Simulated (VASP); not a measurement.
A run of VASP 6.6.1 is set up as follows.

File INCAR:

```
SYSTEM = Ba2Tl5V3O12
ALGO = Normal
EDIFF = 1E-6
ENCUT = 520
GGA = PE
ISIF = 2
ISMEAR = -1
ISPIN = 2
KPAR = 4
LASPH = .TRUE.
LCHARG = .FALSE.
LMAXMIX = 4
LORBIT = 11
LREAL = Auto
LWAVE = .FALSE.
MAGMOM = 0 0 2 2 2 0 0 0 0 0 0 0 0 0 0 0 0 0 0 0 0 0
NBANDS = 119
NELM = 150
PREC = Accurate
SIGMA = 0.05
```

The input KPOINTS:

```
k-points
0
G
  3 3 3
  0 0 0
```

File POSCAR:

```
Ba2Tl5V3O12
1.0
    8.0440044635      0.0000000000      0.0000000000
   -4.0220071641      6.9663191112      0.0000000000
    0.0000000000      0.0000000000      6.8277377223
Ba V Tl O
2 3 5 12
Direct
    0.0000000000      0.0000000000      0.2355200000
    0.0000000000      0.0000000000      0.7644800000
    0.5000000000      0.0000000000      0.0000000000
    0.0000000000      0.5000000000      0.0000000000
    0.5000000000      0.5000000000      0.0000000000
    0.5000000000      0.0000000000      0.5000000000
    0.0000000000      0.5000000000      0.5000000000
    0.5000000000      0.5000000000      0.5000000000
    0.3333300000      0.6666700000      0.2248900000
    0.6666700000      0.3333300000      0.7751100000
    0.3389000000      0.3433400000      0.8144400000
    0.6566600000      0.9955600000      0.8144400000
    0.0044400000      0.6611000000      0.8144400000
    0.3433400000      0.3389000000      0.1855600000
    0.9955600000      0.6566600000      0.1855600000
    0.6611000000      0.0044400000      0.1855600000
    0.6611000000      0.6566600000      0.1855600000
    0.3433400000      0.0044400000      0.1855600000
    0.9955600000      0.3389000000      0.1855600000
    0.6566600000      0.6611000000      0.8144400000
    0.0044400000      0.3433400000      0.8144400000
    0.3389000000      0.9955600000      0.8144400000
```

Potentials or basis: VASP PAW PBE potentials, release 64 (Ba_sv, V_sv, Tl_d, O).

Run with:

```sh
$ cat potpaw_PBE.64/Ba_sv/POTCAR potpaw_PBE.64/V_sv/POTCAR potpaw_PBE.64/Tl_d/POTCAR potpaw_PBE.64/O/POTCAR > POTCAR
$ mpirun -np 4 vasp_std > vasp.out
```

Question: Estimate the band gap on the k mesh.

Answer: Zero (filled and empty bands overlap).

Question: What does it give for the largest force?

Answer: 0.653 eV/Å.

Question: Predict the net moment.

Answer: 0.00 μB per cell.

Question: Estimate the pressure.

Answer: 4.8 GPa.

Forces in eV/Å, atoms in the order of the input:
```
Ba   0.000  0.000  0.287
Ba   0.000  0.000 -0.287
V    0.000  0.000  0.000
V    0.000  0.000  0.000
V    0.000  0.000  0.000
Tl   0.000  0.000  0.000
Tl   0.000  0.000  0.000
Tl   0.000  0.000  0.000
Tl   0.000  0.000  0.069
Tl   0.000  0.000 -0.069
O   -0.307 -0.368 -0.444
O    0.473 -0.081 -0.444
O   -0.166  0.450 -0.444
O   -0.166 -0.450  0.444
O   -0.307  0.369  0.444
O    0.472  0.081  0.444
O    0.307  0.368  0.444
O   -0.473  0.081  0.444
O    0.166 -0.450  0.444
O    0.166  0.450 -0.444
O    0.307 -0.369 -0.444
O   -0.472 -0.081 -0.444
```

Caveat: the cell stands under pressure; the moments typed at the start vanished in this run; spin-orbit coupling is left out, which moves the levels of the heavy elements; semilocal functionals often make such compounds metallic where correlation or magnetic order opens a gap, which also shifts bond lengths. With open d or f shells a metallic result of PBE can be an artefact of self-interaction; +U or a hybrid may open a gap.

Run time: the PBE single point behind this (22 atoms in its input) needed 11 min of wall time on 4 MPI ranks of Intel Xeon Platinum 8375C (Ice Lake). The host was shared with other jobs.
